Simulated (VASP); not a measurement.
# Sr3Zn2H (P4mm) in VASP: relaxation of cell and atoms with PBE

Aim: the relaxation of cell and atoms of Sr3Zn2H with PBE.

All numbers are computed with VASP 6.6.1; they aren't measurements. Logs are shortened: lines on timing, memory, paths and dates and some standing lists are left out, and cuts for length are marked.

### Step 1. The cell of the first run

It takes space group P4mm (No. 99, tetragonal). The conventional cell has a = 5.131 Å, b = 5.131 Å, c = 8.628 Å, α = 90.00°, β = 90.00°, γ = 90.00°. Within 4.3 Å of Sr (site symmetry 2mm) lie 4 Zn at 3.22 to 3.31 Å and 6 Sr at 3.63 to 4.29 Å. Sr (site symmetry 4mm) has 5 Zn at 3.23 to 3.87 Å and 4 H at 3.64 Å and 4 Sr at 4.29 Å within 4.3 Å. Zn (site symmetry 4mm) has 5 Sr at 3.22 to 3.23 Å within 4.2 Å. Within 2.2 Å of Zn (site symmetry 4mm) lie 1 H at 1.65 Å. H (site symmetry 4mm) has 1 Zn at 1.65 Å within 2.2 Å.

The cell was generated, and may not be a known phase.

### Step 2. Relaxation of cell and atoms, PBE

INCAR

```
SYSTEM = Sr3Zn2H
PREC = Accurate ; ENCUT = 600
EDIFF = 1E-6 ; ISMEAR = 0
SIGMA = 0.1 ; LREAL = .False.
LASPH = .True. ; NELM = 100
ALGO = Fast ; ISIF = 3
LWAVE = .False. ; LCHARG = .False.
GGA = PE ; IBRION = 2
NSW = 100 ; EDIFFG = -0.01
```

KPOINTS

```
regular mesh
0
Gamma
  8 8 6
  0 0 0
```

POSCAR

```
Sr3Zn2H
1.0
    5.1312471778      0.0000000000      0.0000000000
    0.0000000000      5.1312471778      0.0000000000
    0.0000000000      0.0000000000      8.6281284496
Sr Zn H
3 2 1
Direct
    0.5000000000      0.0000000000      0.0252143781
    0.0000000000      0.5000000000      0.0252143781
    0.5000000000      0.5000000000      0.4243283495
    0.5000000000      0.5000000000      0.7989174755
    0.0000000000      0.0000000000      0.2677014624
    0.0000000000      0.0000000000      0.4586259564
```

Potentials or basis: VASP PAW PBE potentials, release 64 (Sr_sv, Zn, H).

Command:

```bash
$ cat potpaw_PBE.64/Sr_sv/POTCAR potpaw_PBE.64/Zn/POTCAR potpaw_PBE.64/H/POTCAR > POTCAR
$ mpirun -np 1 vasp_std > vasp.out
```

OUTCAR:

```text
SYSTEM = Sr3Zn2H
   PREC = Accurate
   ENCUT = 600
   EDIFF = 1E-6
   ISMEAR = 0
   LREAL = .False.
   LASPH = .True.
   NELM = 100
   ISIF = 3
   GGA = PE
   IBRION = 2
   NSW = 100
   EDIFFG = -0.01

 ion  position               nearest neighbor table
   1  0.500  0.000  0.025-   4 3.22   4 3.22   5 3.31   5 3.31   2 3.63   2 3.63   2 3.63   2 3.63
                             3 4.29   3 4.29
   2  0.000  0.500  0.025-   4 3.22   4 3.22   5 3.31   5 3.31   1 3.63   1 3.63   1 3.63   1 3.63
                             3 4.29   3 4.29
   3  0.500  0.500  0.424-   4 3.23   5 3.87   5 3.87   5 3.87   5 3.87   1 4.29   2 4.29   2 4.29
                             1 4.29
   4  0.500  0.500  0.799-   1 3.22   2 3.22   1 3.22   2 3.22   3 3.23
   5  0.000  0.000  0.268-   6 1.65   2 3.31   1 3.31   2 3.31   1 3.31   3 3.87   3 3.87   3 3.87
                             3 3.87
   6  0.000  0.000  0.459-   5 1.65

  LATTYP: Found a simple tetragonal cell.
 ALAT       =     5.1312471778
 C/A-ratio  =     1.6814875898

  Lattice vectors:

 A1 = (   5.1312471778,   0.0000000000,   0.0000000000)
 A2 = (   0.0000000000,   5.1312471778,   0.0000000000)
 A3 = (   0.0000000000,   0.0000000000,   8.6281284496)

Analysis of symmetry for initial positions (statically):
=====================================================================
 Subroutine PRICEL returns:
 Original cell was already a primitive cell.

 Routine SETGRP: Setting up the symmetry group for a
 simple tetragonal supercell.

 Subroutine GETGRP returns: Found  8 space group operations
 (whereof  8 operations were pure point group operations)
 out of a pool of 16 trial point group operations.

The static configuration has the point symmetry C_4v.

Analysis of symmetry for dynamics (positions and initial velocities):
=====================================================================
 Subroutine PRICEL returns:
 Original cell was already a primitive cell.

 Routine SETGRP: Setting up the symmetry group for a
 simple tetragonal supercell.

 Subroutine GETGRP returns: Found  8 space group operations
 (whereof  8 operations were pure point group operations)
 out of a pool of 16 trial point group operations.

The dynamic configuration has the point symmetry C_4v.

 Subroutine INISYM returns: Found  8 space group operations
 (whereof  8 operations are pure point group operations),
 and found     1 'primitive' translations

----------------------------------------------------------------------------------------

                                     Primitive cell

  volume of cell :     227.1760

  direct lattice vectors                    reciprocal lattice vectors
     5.131247178  0.000000000  0.000000000     0.194884395  0.000000000  0.000000000
     0.000000000  5.131247178  0.000000000     0.000000000  0.194884395  0.000000000
     0.000000000  0.000000000  8.628128450     0.000000000  0.000000000  0.115899990

  length of vectors
     5.131247178  5.131247178  8.628128450     0.194884395  0.194884395  0.115899990

  position of ions in fractional coordinates (direct lattice)
     0.500000000  0.000000000  0.025214378
     0.000000000  0.500000000  0.025214378
     0.500000000  0.500000000  0.424328350
     0.500000000  0.500000000  0.798917475
     0.000000000  0.000000000  0.267701462
     0.000000000  0.000000000  0.458625956

  ion indices of the primitive-cell ions
   primitive index   ion index
                 1           1
                 2           2
                 3           3
                 4           4
                 5           5
                 6           6

----------------------------------------------------------------------------------------

 KPOINTS: regular mesh

[... 75 lines left out ...]
   POTIM  = 0.5000    time-step for ionic-motion
   TEBEG  =    0.0;   TEEND  =   0.0 temperature during run
   PSTRESS=    0.0 pullay stress
   NELECT =      55.0000    total number of electrons
   NUPDOWN=      -1.0000    fix difference up-down
   EMIN   =  10.00;   EMAX   =-10.00  energy-range for DOS
   EFERMI =   0.00;   METHOD = LEGACY
   ISMEAR =     0;   SIGMA  =   0.10  broadening in eV -4-tet -1-fermi 0-gaus
   EFERMI_NEDOS =   21; number of points for ismear=-14 and -15
   IALGO  =     68    algorithm
   IMIX   =      4    mixing-type and parameters
     AMIX     =   0.40;   BMIX     =  1.00
     AMIX_MAG =   1.60;   BMIX_MAG =  1.00
  volume/ion in A,a.u.               =      37.86       255.51
  Fermi-wavevector in a.u.,A,eV,Ry     =   1.020332  1.928148 14.164722  1.041078
  Thomas-Fermi vector in A             =   2.153896
   LORBIT       =      0    0 simple, 1 ext, 2 COOP (PROOUT), +10 PAW based schemes
   GGA     = PE    functional components
   LHFCALC =     F    Hartree Fock is set to
   AEXX    =    0.0000 exact exchange contribution
   IVDW    =     0    specifies the selected vdW correction
   LEPSILON=     F    determine dielectric tensor
   LRPA    =     F    only Hartree local field effects (RPA)
 conjugate gradient relaxation of ions
 non-spin polarized calculation
 RMM-DIIS sequential band-by-band and
 Gauss-broadening in eV      SIGMA  =   0.10
  energy-cutoff  :      600.00
  volume of cell :      227.18
 maximum number of plane-waves:      7628
 NGX is ok and might be reduce to    42

--------------------------------------- Ionic step        1  -------------------------------------------

 number of electron      54.9999988 magnetization

 Free energy of the ion-electron system (eV)
  ---------------------------------------------------
  ext. energy  EPLUGINS =         0.00000000
  ---------------------------------------------------
  free energy    TOTEN  =        -9.24826651 eV

  energy without entropy =       -9.21808739  energy(sigma->0) =       -9.23317695

------------------------ aborting loop because EDIFF is reached ----------------------------------------

  FORCE on cell =-STRESS in cart. coord.  units (eV):
  Direction    XX          YY          ZZ          XY          YZ          ZX
  --------------------------------------------------------------------------------------
  -------------------------------------------------------------------------------------
  Total        0.0821726      0.0821726      0.1195257      0.0000000     -0.0000000      0.0000000
  in kB        0.5795290      0.5795290      0.8429650      0.0000000     -0.0000000      0.0000000
  external PRESSURE =       0.6673410 kB  Pullay stress =       0.0000000 kB

 VOLUME and BASIS-vectors are now :
 -----------------------------------------------------------------------------
  energy-cutoff  :      600.00
  volume of cell :      227.18
      direct lattice vectors                 reciprocal lattice vectors
     5.131247178  0.000000000  0.000000000     0.194884395  0.000000000  0.000000000
     0.000000000  5.131247178  0.000000000     0.000000000  0.194884395  0.000000000
     0.000000000  0.000000000  8.628128450     0.000000000  0.000000000  0.115899990

 POSITION                                       TOTAL-FORCE (eV/Angst)
 -----------------------------------------------------------------------------------
      2.56562      0.00000      0.21755         0.000000      0.000000      0.005261
      0.00000      2.56562      0.21755        -0.000000     -0.000000      0.005261
      2.56562      2.56562      3.66116        -0.000000      0.000000     -0.011045
      2.56562      2.56562      6.89316        -0.000000     -0.000000     -0.010948
      0.00000      0.00000      2.30976         0.000000      0.000000     -0.022523
      0.00000      0.00000      3.95708        -0.000000      0.000000      0.033994
 -----------------------------------------------------------------------------------
    total drift:                                0.000000     -0.000000      0.004254

  FREE ENERGIE OF THE ION-ELECTRON SYSTEM (eV)
  ---------------------------------------------------
  free  energy   TOTEN  =        -9.2482665054 eV

  energy  without entropy=       -9.2180873931  energy(sigma->0) =       -9.23317695

--------------------------------------- Ionic step        2  -------------------------------------------

 number of electron      54.9999989 magnetization

 Free energy of the ion-electron system (eV)
  ---------------------------------------------------
  ext. energy  EPLUGINS =         0.00000000
  ---------------------------------------------------
  free energy    TOTEN  =        -9.24847925 eV

  energy without entropy =       -9.21829076  energy(sigma->0) =       -9.23338501

 E-fermi :   0.9230     XC(G=0):  -7.4080

 val. band max:        0.9175894867   @ k =   0.3750   0.0000   0.3333
 cond. band min:       0.9304510289   @ k =   0.3750   0.1250   0.3333
 fundamental gap:      0.0128615422
 Fermi energy:         0.9229699511

 k-point     1 :       0.0000    0.0000    0.0000
  band No.  band energies     occupation
      1     -36.1744      2.00000
      2     -35.2259      2.00000
      3     -35.1505      2.00000
      4     -18.1401      2.00000
      5     -18.1401      2.00000
      6     -18.0722      2.00000
[... 853 lines left out ...]
     32       2.3140      0.00000
     33       2.7414      0.00000

 [... further k-points ...]
[... 5 lines left out ...]
  --------------------------------------------------------------------------------------
  -------------------------------------------------------------------------------------
  Total        0.0379418      0.0379418      0.0145676      0.0000000      0.0000000      0.0000000
  in kB        0.2669777      0.2669777      0.1025048      0.0000000      0.0000000      0.0000000
  external PRESSURE =       0.2121534 kB  Pullay stress =       0.0000000 kB

 VOLUME and BASIS-vectors are now :
 -----------------------------------------------------------------------------
  energy-cutoff  :      600.00
  volume of cell :      227.69
      direct lattice vectors                 reciprocal lattice vectors
     5.134637414  0.000000000  0.000000000     0.194755719  0.000000000  0.000000000
     0.000000000  5.134637414  0.000000000     0.000000000  0.194755719  0.000000000
     0.000000000 -0.000000000  8.636420424     0.000000000  0.000000000  0.115788712

 POSITION                                       TOTAL-FORCE (eV/Angst)
 -----------------------------------------------------------------------------------
      2.56732     -0.00000      0.21802        -0.000000     -0.000000      0.002646
      5.13464      2.56732      0.21802        -0.000000     -0.000000      0.002646
      2.56732      2.56732      3.66414        -0.000000      0.000000     -0.005604
      2.56732      2.56732      6.89926        -0.000000      0.000000     -0.007780
      0.00000     -0.00000      2.31089        -0.000000     -0.000000      0.004481
      5.13464     -0.00000      3.96253         0.000000     -0.000000      0.003611
 -----------------------------------------------------------------------------------
    total drift:                                0.000000      0.000000      0.001285

  FREE ENERGIE OF THE ION-ELECTRON SYSTEM (eV)
  ---------------------------------------------------
  free  energy   TOTEN  =        -9.2484792532 eV

  energy  without entropy=       -9.2182907625  energy(sigma->0) =       -9.23338501

 reached required accuracy - stopping structural energy minimisation
```

Run time: 19 min. Hardware: 1 thread of Oxide Virtual Turin-like, shared host; peak memory 0.67 GiB.

Results:

| Item | Value |
| --- | --- |
| Free energy | -9.2485 eV |
| Relaxed volume | 37.95 Å³/atom |
| Relaxed cell | a = 5.135 Å, b = 5.135 Å, c = 8.636 Å, α = 90.00°, β = 90.00°, γ = 90.00° |
| Space group after relaxing (to 0.1 Å) | P4mm (No. 99) |
| Energy gained by relaxing | 0.0 meV/atom |
| Ionic steps | 2 |
| Pressure after relaxing | 0.0 GPa |
| Largest force after relaxing | 0.008 eV/Å |
| Band gap on the k mesh | zero (an odd number of electrons rules out a gap without spin polarisation) |

Forces on the atoms (eV/Å):
```
Sr   0.000  0.000  0.003
Sr   0.000  0.000  0.003
Sr   0.000  0.000 -0.006
Zn   0.000  0.000 -0.008
Zn   0.000  0.000  0.004
H    0.000  0.000  0.004
```

Step by step:
```csv
step,energy change (eV),largest force (eV/Å),pressure (GPa),volume (Å³)
1,0.0000,0.0340,0.07,227.18
2,-0.0002,0.0078,0.02,227.69
```

Final structure:
```cif
data_structure
_symmetry_space_group_name_H-M 'P 1'
_symmetry_Int_Tables_number 1
_cell_length_a 5.1346
_cell_length_b 5.1346
_cell_length_c 8.6364
_cell_angle_alpha 90.000
_cell_angle_beta 90.000
_cell_angle_gamma 90.000
_cell_volume 227.69
loop_
_atom_site_label
_atom_site_type_symbol
_atom_site_fract_x
_atom_site_fract_y
_atom_site_fract_z
_atom_site_occupancy
Sr1 Sr 0.50000 0.00000 0.02524 1
Sr2 Sr 0.00000 0.50000 0.02524 1
Sr3 Sr 0.50000 0.50000 0.42427 1
Zn1 Zn 0.50000 0.50000 0.79886 1
Zn2 Zn 0.00000 0.00000 0.26758 1
H1 H 0.00000 0.00000 0.45882 1
```

Levels at points of the mesh, in eV from the Fermi level:
```csv
k point,band 24,band 25,band 26,band 27,band 28,band 29,band 30,band 31,band 32,band 33
"(0.00, 0.00, 0.00)",-4.27,-2.47,-0.73,0.15,0.29,0.29,1.08,1.09,1.49,1.50
"(0.50, 0.00, 0.00)",-4.03,-1.86,-1.50,-0.72,-0.23,0.73,1.08,1.24,1.33,1.86
"(0.50, 0.50, 0.00)",-3.63,-1.38,-1.19,-1.19,-0.21,0.36,0.36,0.87,0.89,1.33
"(0.00, 0.00, 0.50)",-4.50,-2.23,-1.23,0.37,0.37,0.43,1.08,1.21,1.33,1.33
"(0.50, 0.00, 0.50)",-3.96,-2.07,-1.87,-0.25,0.16,0.72,1.03,1.15,1.20,1.88
"(0.50, 0.50, 0.50)",-3.65,-1.36,-1.16,-1.16,-0.28,0.16,0.16,0.90,1.12,1.58
```
